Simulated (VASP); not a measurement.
Here is a VASP 6.6.1 calculation.

INCAR

```
  PREC = Accurate
  ENCUT = 600
  EDIFF = 1E-7
  ISMEAR = 0
  SIGMA = 0.1
  LREAL = F
  LASPH = T
  NELM = 120
  ALGO = Normal
  ISIF = 3
  LWAVE = F
  LCHARG = F
  GGA = PE
  IBRION = 2
  NSW = 90
  EDIFFG = -0.04
  GGA_COMPAT = F
  NELMIN = 4
```

KPOINTS

```
Automatic mesh
0
Gamma
  6 6 4
```

Contents of POSCAR:

```
MgTlSe
1.0
    3.6928970931      0.0000000000      0.0000000000
    0.0000000000      3.6928970931      0.0000000000
    0.0000000000      0.0000000000      6.7165754861
Mg Tl Se
1 1 1
Direct
    0.0000000000      0.0000000000      0.0000000000
    0.5000000000      0.5000000000      0.5000000000
    0.5000000000      0.5000000000      0.0000000000
```

Potentials or basis: VASP PAW PBE potentials, release 64 (Mg, Tl_d, Se).

The run is started by

```console
$ cat potpaw_PBE.64/Mg/POTCAR potpaw_PBE.64/Tl_d/POTCAR potpaw_PBE.64/Se/POTCAR > POTCAR
$ mpirun -np 1 vasp_std > vasp.out
```

Question: Estimate the band gap on the k mesh.

Answer: Zero (an odd number of electrons rules out a gap without spin polarisation).

Stress tensor (GPa, compression positive):
```
 0.16  0.00  0.00
 0.00  0.16  0.00
 0.00  0.00 -0.12
```

Caveat: spin-orbit coupling is left out, which moves the levels of the heavy elements.

Run time: the PBE cell relaxation behind this (3 atoms in its input) took 74 s on one MPI rank of Intel Xeon 8481C. The host was shared with other jobs.
